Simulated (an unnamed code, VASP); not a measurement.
# Al5Co3Ni2 in VASP and in the unnamed code

```
Al Co Ni
1.0
     2.84383    0.04722    0.01563
     0.04722    2.90387   -0.03618
     0.08010   -0.18542   14.90639
Al Co Ni
5 3 2
Direct
  0.50190 0.51470 0.00421
  0.53642 0.48323 0.20988
  0.47794 0.51329 0.40417
  0.45215 0.48238 0.60023
  0.51661 0.46974 0.79406
  0.00814 0.01998 0.30157
  0.00528 0.98531 0.69687
  0.99085 0.00385 0.49462
  0.99853 0.00703 0.89709
  0.01217 0.02049 0.09729
```

Change from the starting cell: cell x1, atoms moved at random (sigma 0.05 Å) and cell strained at random (1.5 %), then relaxed without symmetry.

Alike in both runs: task relaxation of cell and atoms; functional PBE; k mesh 8 × 8 × 2; occupations gaussian, width 0.2 eV; no spin polarisation.

```csv
,VASP,unnamed code
version,VASP 6.6.1,unnamed code
potentials or method,"VASP PAW PBE potentials, release 64 (Al, Co, Ni)","scalar-relativistic, plane waves, PAW"
plane-wave cutoff (eV),600,420
valence electrons in the cell,62,102
```

VASP gave:

```
gap on the k mesh at the Fermi level, each at its own relaxed structure (eV)  : none
relaxed volume (Å³/atom)                                                      : 11.83
relaxed length of the cell vector where the two differ most in proportion (Å) : 2.848
```

Problem. Which values does the unnamed code return?

Solution. gap on the k mesh at the Fermi level, each at its own relaxed structure (eV): none; relaxed volume (Å³/atom): 11.82; relaxed length of the cell vector where the two differ most in proportion (Å): 2.846.

A gap of «none» marks a metal or a gap that the smearing closes. VASP's potentials hold 62 valence electrons a cell and the unnamed code's 102, so a difference there can come from the potentials and not from the codes.

Time and hardware:

|  | VASP | unnamed code |
| --- | --- | --- |
| wall time | not given | 53 s |
| run on | 1 core | 4 threads |
| processor | Intel Xeon Platinum 8259CL (Skylake/Cascade Lake) | Intel Xeon Platinum 8375C (Ice Lake) |
| launch command | `mpirun -np 1 vasp_std > vasp.out` | `dft run input.yaml --threads 4 --pin off --max-ram 8192MiB --backend cpu --events-out ev --progress --plain --runs-dir out` |

Each time is that of a single run on a host shared with other jobs, which can slow it. The unnamed code's time covers its whole relaxation, of 5 steps. The unnamed code was a development build.
